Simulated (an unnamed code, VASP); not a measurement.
**Two plane-wave programs on Ti3Al**

```
Ti Al
1.0
     5.65966    0.00000    0.00000
    -2.82983    4.90141    0.00000
     0.00000    0.00000    4.58697
Ti Al
6 2
Direct
  0.83016 0.66032 0.25000
  0.16984 0.83016 0.75000
  0.33968 0.16984 0.25000
  0.16984 0.33968 0.75000
  0.83016 0.16984 0.25000
  0.66032 0.83016 0.75000
  0.33333 0.66667 0.25000
  0.66667 0.33333 0.75000
```

Alike in both runs: functional PBE; dispersion D3(BJ); k mesh 9 × 9 × 8; occupations gaussian, width 0.1 eV; no spin polarisation.

The unnamed code relaxed the structure, and its values are those at the end. VASP's run is a single point on that final structure, the one shown.

|  | VASP | unnamed code |
| --- | --- | --- |
| version | VASP 6.6.1 | unnamed code |
| potentials or method | VASP PAW PBE potentials, release 64 (Ti_sv, Al) | scalar-relativistic, plane waves, PAW |
| plane-wave cutoff (eV) | 520 | 420 |
| valence electrons in the cell | 78 | 78 |

```tsv
	VASP	unnamed code	unnamed code less VASP
gap on the k mesh at the Fermi level (eV)	none	none	-
pressure (GPa)	-0.2	0.0	+0.17
rms of the force components (eV/Å)	0.004	0.000	-0.0042
```

A gap of «none» marks a metal or a gap that the smearing closes.

Cost of the runs:

|  | unnamed code | VASP |
| --- | --- | --- |
| wall time | 53 s | not given |
| run on | 4 threads | 1 core |
| processor | Intel Xeon Platinum 8259CL (Skylake/Cascade Lake) | Intel Xeon Platinum 8259CL (Skylake/Cascade Lake) |
| launch command | `dft run input.yaml --threads 4 --pin off --max-ram 10240MiB --backend cpu --events-out ev --progress --plain --runs-dir out` | `mpirun -np 1 vasp_std > vasp.out` |

Each time is that of a single run on a host shared with other jobs, which can slow it. The unnamed code's time covers its whole relaxation, of 7 steps. The unnamed code was a development build.
